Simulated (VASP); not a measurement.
# SiF (F-43m) in VASP: notebook

Runs on SiF. Level: PBE. Tasks: relaxation of cell and atoms, single point.

All numbers are computed with VASP 6.6.1; they aren't measurements. Logs are shortened: lines on timing, memory, paths and dates and some standing lists are left out, and cuts for length are marked.

## 1. The cell of the first run

The structure is cubic, space group F-43m (No. 216). Conventional cell: a = 5.307 Å, b = 5.307 Å, c = 5.307 Å, α = 90.00°, β = 90.00°, γ = 90.00°. Si (site symmetry -43m) has 4 F at 2.30 Å within 3.0 Å. Within 3.0 Å of F (site symmetry -43m) lie 4 Si at 2.30 Å.

The cell was generated, and may not be a known phase.

## 2. Relaxation of cell and atoms, PBE

INCAR

```
SYSTEM = SiF
ALGO     = Normal         ! electronic algorithm
EDIFF    = 1E-7           ! SCF threshold, eV
EDIFFG   = -0.01          ! ionic threshold
ENCUT    = 600            ! plane-wave cutoff, eV
GGA      = PE             ! functional
GGA_COMPAT= .FALSE.      
IBRION   = 2              ! ionic algorithm
ISIF     = 3              ! what is computed and relaxed
ISMEAR   = 0              ! smearing method
LASPH    = .TRUE.         ! aspherical terms in the spheres
LCHARG   = .FALSE.        ! write CHGCAR
LREAL    = .FALSE.        ! projectors in reciprocal space
LWAVE    = .FALSE.        ! write WAVECAR
NELM     = 120            ! most SCF steps
NELMIN   = 4            
NSW      = 100            ! ionic steps
PREC     = Accurate       ! precision mode
SIGMA    = 0.1            ! smearing width, eV
```

KPOINTS

```
k-points
0
G
  18 18 18
  0 0 0
```

POSCAR

```
SiF
1.0
    0.0000000000      2.6534840160      2.6534840160
    2.6534840160      0.0000000000      2.6534840160
    2.6534840160      2.6534840160      0.0000000000
Si F
1 1
Direct
    0.0000000000      0.0000000000      0.0000000000
    0.2500000000      0.2500000000      0.2500000000
```

Potentials or basis: VASP PAW PBE potentials, release 64 (Si, F).

Started as:

```console
cat potpaw_PBE.64/Si/POTCAR potpaw_PBE.64/F/POTCAR > POTCAR
mpirun -np 1 vasp_std > vasp.out
```

OUTCAR:

```text
SYSTEM = SiF
   EDIFF = 1E-7
   EDIFFG = -0.01
   ENCUT = 600
   GGA = PE
   IBRION = 2
   ISIF = 3
   ISMEAR = 0
   LASPH = .TRUE.
   LREAL = .FALSE.
   NELM = 120
   NELMIN = 4
   NSW = 100
   PREC = Accurate

 ion  position               nearest neighbor table
   1  0.000  0.000  0.000-   2 2.30   2 2.30   2 2.30   2 2.30
   2  0.250  0.250  0.250-   1 2.30   1 2.30   1 2.30   1 2.30

  LATTYP: Found a face centered cubic cell.
 ALAT       =     5.3069680320

  Lattice vectors:

 A1 = (   0.0000000000,   2.6534840160,   2.6534840160)
 A2 = (   2.6534840160,   0.0000000000,   2.6534840160)
 A3 = (   2.6534840160,   2.6534840160,   0.0000000000)

Analysis of symmetry for initial positions (statically):
=====================================================================
 Subroutine PRICEL returns:
 Original cell was already a primitive cell.

 Routine SETGRP: Setting up the symmetry group for a
 face centered cubic supercell.

 Subroutine GETGRP returns: Found 24 space group operations
 (whereof 24 operations were pure point group operations)
 out of a pool of 48 trial point group operations.

The static configuration has the point symmetry T_d .

Analysis of symmetry for dynamics (positions and initial velocities):
=====================================================================
 Subroutine PRICEL returns:
 Original cell was already a primitive cell.

 Routine SETGRP: Setting up the symmetry group for a
 face centered cubic supercell.

 Subroutine GETGRP returns: Found 24 space group operations
 (whereof 24 operations were pure point group operations)
 out of a pool of 48 trial point group operations.

The dynamic configuration has the point symmetry T_d .

 Subroutine INISYM returns: Found 24 space group operations
 (whereof 24 operations are pure point group operations),
 and found     1 'primitive' translations

----------------------------------------------------------------------------------------

                                     Primitive cell

  volume of cell :      37.3662

  direct lattice vectors                    reciprocal lattice vectors
     0.000000000  2.653484016  2.653484016    -0.188431510  0.188431510  0.188431510
     2.653484016  0.000000000  2.653484016     0.188431510 -0.188431510  0.188431510
     2.653484016  2.653484016  0.000000000     0.188431510  0.188431510 -0.188431510

  length of vectors
     3.752593083  3.752593083  3.752593083     0.326372949  0.326372949  0.326372949

  position of ions in fractional coordinates (direct lattice)
     0.000000000  0.000000000  0.000000000
     0.250000000  0.250000000  0.250000000

  ion indices of the primitive-cell ions
   primitive index   ion index
                 1           1
                 2           2

----------------------------------------------------------------------------------------

 KPOINTS: k-points

Automatic generation of k-mesh.
 Grid dimensions read from file:
 generate k-points for:   18   18   18

 Generating k-lattice:

  Cartesian coordinates                     Fractional coordinates (reciprocal lattice)
    -0.010468417  0.010468417  0.010468417     0.055555556  0.000000000  0.000000000
     0.010468417 -0.010468417  0.010468417     0.000000000  0.055555556  0.000000000
     0.010468417  0.010468417 -0.010468417     0.000000000  0.000000000  0.055555556

  Length of vectors
     0.018131831  0.018131831  0.018131831

[... 57 lines left out ...]
   IBRION =      2    ionic relax: 0-MD 1-quasi-New 2-CG
   NFREE  =      1    steps in history (QN), initial steepest desc. (CG)
   ISIF   =      3    stress and relaxation
   ISYM   =      2    0-nonsym 1-usesym 2-fastsym
   POTIM  = 0.5000    time-step for ionic-motion
   TEBEG  =    0.0;   TEEND  =   0.0 temperature during run
   PSTRESS=    0.0 pullay stress
   NELECT =      11.0000    total number of electrons
   NUPDOWN=      -1.0000    fix difference up-down
   EMIN   =  10.00;   EMAX   =-10.00  energy-range for DOS
   EFERMI =   0.00;   METHOD = LEGACY
   ISMEAR =     0;   SIGMA  =   0.10  broadening in eV -4-tet -1-fermi 0-gaus
   EFERMI_NEDOS =   21; number of points for ismear=-14 and -15
   IALGO  =     38    algorithm
   IMIX   =      4    mixing-type and parameters
     AMIX     =   0.40;   BMIX     =  1.00
     AMIX_MAG =   1.60;   BMIX_MAG =  1.00
  volume/ion in A,a.u.               =      18.68       126.08
  Fermi-wavevector in a.u.,A,eV,Ry     =   1.089045  2.057997 16.136775  1.186020
  Thomas-Fermi vector in A             =   2.225240
   LORBIT       =      0    0 simple, 1 ext, 2 COOP (PROOUT), +10 PAW based schemes
   GGA     = PE    functional components
   LHFCALC =     F    Hartree Fock is set to
   AEXX    =    0.0000 exact exchange contribution
   IVDW    =     0    specifies the selected vdW correction
   LEPSILON=     F    determine dielectric tensor
   LRPA    =     F    only Hartree local field effects (RPA)
 conjugate gradient relaxation of ions
 non-spin polarized calculation
 Gauss-broadening in eV      SIGMA  =   0.10
  energy-cutoff  :      600.00
  volume of cell :       37.37
 maximum number of plane-waves:      1272
 NGX is ok and might be reduce to    30

--------------------------------------- Ionic step        1  -------------------------------------------

 number of electron      11.0000003 magnetization

 Free energy of the ion-electron system (eV)
  ---------------------------------------------------
  ext. energy  EPLUGINS =         0.00000000
  ---------------------------------------------------
  free energy    TOTEN  =        -7.60027478 eV

  energy without entropy =       -7.58731322  energy(sigma->0) =       -7.59379400

------------------------ aborting loop because EDIFF is reached ----------------------------------------

  FORCE on cell =-STRESS in cart. coord.  units (eV):
  Direction    XX          YY          ZZ          XY          YZ          ZX
  --------------------------------------------------------------------------------------
  -------------------------------------------------------------------------------------
  Total       -0.0399381     -0.0399381     -0.0399381      0.0000000      0.0000000     -0.0000000
  in kB       -1.7124546     -1.7124546     -1.7124546      0.0000000      0.0000000     -0.0000000
  external PRESSURE =      -1.7124546 kB  Pullay stress =       0.0000000 kB

 VOLUME and BASIS-vectors are now :
 -----------------------------------------------------------------------------
  energy-cutoff  :      600.00
  volume of cell :       37.37
      direct lattice vectors                 reciprocal lattice vectors
     0.000000000  2.653484016  2.653484016    -0.188431510  0.188431510  0.188431510
     2.653484016  0.000000000  2.653484016     0.188431510 -0.188431510  0.188431510
     2.653484016  2.653484016  0.000000000     0.188431510  0.188431510 -0.188431510

 POSITION                                       TOTAL-FORCE (eV/Angst)
 -----------------------------------------------------------------------------------
      0.00000      0.00000      0.00000        -0.000000     -0.000000     -0.000000
      1.32674      1.32674      1.32674         0.000000      0.000000      0.000000
 -----------------------------------------------------------------------------------
    total drift:                                0.000000      0.000000      0.000000

  FREE ENERGIE OF THE ION-ELECTRON SYSTEM (eV)
  ---------------------------------------------------
  free  energy   TOTEN  =        -7.6002747792 eV

  energy  without entropy=       -7.5873132228  energy(sigma->0) =       -7.59379400

--------------------------------------- Ionic step        2  -------------------------------------------

 number of electron      11.0000004 magnetization

 Free energy of the ion-electron system (eV)
  ---------------------------------------------------
  ext. energy  EPLUGINS =         0.00000000
  ---------------------------------------------------
  free energy    TOTEN  =        -7.60034742 eV

  energy without entropy =       -7.58742005  energy(sigma->0) =       -7.59388373

 E-fermi :   3.7921     XC(G=0):  -8.8162

 val. band max:        3.7915739897   @ k =   0.5000   0.3333   0.1667
 cond. band min:       3.7937764740   @ k =  -0.3889   0.3333   0.1667
 fundamental gap:      0.0022024843
 Fermi energy:         3.7921467171

 k-point     1 :       0.0000    0.0000    0.0000
  band No.  band energies     occupation
      1     -21.2335      2.00000
      2      -3.8106      2.00000
      3      -2.7073      2.00000
      4      -2.7073      2.00000
      5      -2.7073      2.00000
      6       6.4928      0.00000
      7       6.4928      0.00000
      8       6.4928      0.00000
      9      11.8752      0.00000
[... 265 lines left out ...]
 k-point    24 :      -0.2222    0.0556    0.0000
  band No.  band energies     occupation
      1     -21.1821      2.00000
      2      -4.7563      2.00000
      3      -2.8627      2.00000
      4      -2.7797      2.00000
      5      -1.3275      2.00000
      6       4.7916      0.00000
      7       6.4583      0.00000
      8       6.5913      0.00000
      9      12.4493      0.00000

 [... further k-points ...]

------------------------ aborting loop because EDIFF is reached ----------------------------------------

  FORCE on cell =-STRESS in cart. coord.  units (eV):
  Direction    XX          YY          ZZ          XY          YZ          ZX
  --------------------------------------------------------------------------------------
  -------------------------------------------------------------------------------------
  Total       -0.0095436     -0.0095436     -0.0095436     -0.0000000     -0.0000000      0.0000000
  in kB       -0.4103937     -0.4103937     -0.4103937     -0.0000000     -0.0000000      0.0000000
  external PRESSURE =      -0.4103937 kB  Pullay stress =       0.0000000 kB

 VOLUME and BASIS-vectors are now :
 -----------------------------------------------------------------------------
  energy-cutoff  :      600.00
  volume of cell :       37.26
      direct lattice vectors                 reciprocal lattice vectors
     0.000000000  2.650927753  2.650927753    -0.188613213  0.188613213  0.188613213
     2.650927753  0.000000000  2.650927753     0.188613213 -0.188613213  0.188613213
     2.650927753  2.650927753 -0.000000000     0.188613213  0.188613213 -0.188613213

 POSITION                                       TOTAL-FORCE (eV/Angst)
 -----------------------------------------------------------------------------------
      5.30186      5.30186      5.30186        -0.000000     -0.000000     -0.000000
      1.32546      1.32546      1.32546         0.000000      0.000000      0.000000
 -----------------------------------------------------------------------------------
    total drift:                                0.000000      0.000000      0.000000

  FREE ENERGIE OF THE ION-ELECTRON SYSTEM (eV)
  ---------------------------------------------------
  free  energy   TOTEN  =        -7.6003474180 eV

  energy  without entropy=       -7.5874200469  energy(sigma->0) =       -7.59388373

 reached required accuracy - stopping structural energy minimisation
```

It took 2.5 min on 1 thread of Intel Xeon (Emerald Rapids), shared host; peak memory 0.22 GiB.

Results:

```
Free energy                           : -7.6003 eV
Relaxed volume                        : 18.63 Å³/atom
Relaxed cell                          : a = 3.749 Å, b = 3.749 Å, c = 3.749 Å, α = 60.00°, β = 60.00°, γ = 60.00°
Space group after relaxing (to 0.1 Å) : F-43m (No. 216)
Energy gained by relaxing             : 0.0 meV/atom
Ionic steps                           : 2
Pressure after relaxing               : 0.0 GPa
Band gap on the k mesh                : zero (an odd number of electrons rules out a gap without spin polarisation)
```

Final structure:
```yaml
crystal:
  lattice:
    - [0.00000, 2.65093, 2.65093]
    - [2.65093, 0.00000, 2.65093]
    - [2.65093, 2.65093, 0.00000]
  atoms:
    - { symbol: Si, position: [0.00000, 0.00000, 0.00000] }
    - { symbol: F, position: [0.25000, 0.25000, 0.25000] }
```

Caveat: an odd number of electrons without spin polarisation forces a metal; a magnetic or distorted state may lie lower.

(Continued in part 2 of 2.)
